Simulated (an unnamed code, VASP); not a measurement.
Tc: VASP beside the unnamed code

The input INCAR:

```
PREC = Accurate
ENCUT = 520
EDIFF = 1E-7
ISMEAR = -1
SIGMA = 0.08
LREAL = False
LASPH = True
NELM = 80
ALGO = Normal
ISIF = 2
LWAVE = False
LCHARG = False
GGA = CA
NBANDS = 20
```

The input KPOINTS:

```
regular mesh
0
Gamma
  17 17 9
```

Contents of POSCAR:

```
Tc
1.0
    2.7491032279      0.0000000000      0.0000000000
   -1.3745516139      2.3807932330      0.0000000000
    0.0000000000      0.0000000000      4.4126114030
Tc
2
Direct
    0.3333333333      0.6666666667      0.2500000000
    0.6666666667      0.3333333333      0.7500000000
```

Input for the unnamed code:

```yaml
crystal:
  lattice:
    - [2.7491032279, 0.0, 0.0]
    - [-1.3745516139, 2.380793233, 0.0]
    - [0.0, 0.0, 4.412611403]
  atoms:
    - { symbol: Tc, position: [0.3333333333, 0.6666666667, 0.25] }
    - { symbol: Tc, position: [0.6666666667, 0.3333333333, 0.75] }
kpoints:
  mp_grid: { grid: [17, 17, 9] }
  band_path:
    path:
      - [0.0, 0.0, 0.0]
      - [0.5, 0.0, 0.0]
      - [0.3333333333, 0.3333333333, 0.0]
      - [0.0, 0.0, 0.0]
      - [0.0, 0.0, 0.5]
      - [0.5, 0.0, 0.5]
      - [0.3333333333, 0.3333333333, 0.5]
      - [0.0, 0.0, 0.5]
      - [0.5, 0.0, 0.5]
    npoints: 5
scf:
  occupations: { method: fermi_dirac, width: 0.08 }
hamiltonian:
  xc: lda
  pseudopotentials: { kind: all_electron, lapw: { basis_error: 0.001 } }
output:
  forces: true
  stress: true
  eigenvalues: true
```

Change from the starting cell: volume scaled by 1.01.

Alike in both runs: task single point; functional LDA; k mesh 17 × 17 × 9; occupations fermi-dirac, width 0.08 eV; no spin polarisation.

|  | VASP | unnamed code |
| --- | --- | --- |
| version | VASP 6.6.1 | unnamed code |
| potentials or method | VASP PAW LDA potentials, release 64 (Tc_pv), cutoff 520 eV | all-electron LAPW, scalar-relativistic |

The unnamed code gave:

| Quantity | Value |
| --- | --- |
| pressure (GPa) | -14.5 |
| traceless stress, the component that is largest in VASP (GPa) | -1.14 |

**Question.** Which values does VASP return?

**Answer.** Pressure (GPa): -14.5; traceless stress, the component that is largest in VASP (GPa): -1.16.

LDA's correlation is that of Perdew and Zunger in VASP and of Perdew and Wang (1992) in the unnamed code. The unnamed code ran all-electron here, and VASP with PAW potentials.

Run times:

- unnamed code: 45 s of wall time on 1 thread of an Intel Xeon Platinum 8375C (Ice Lake), started by `dft run input.yaml --threads 1 --pin off --max-ram 3072MiB --backend cpu --events-out ev --progress --plain --runs-dir out`.

Each run was timed once on a host shared with other jobs, which can slow it. A run may also have computed things that aren't shown. The unnamed code was a development build.
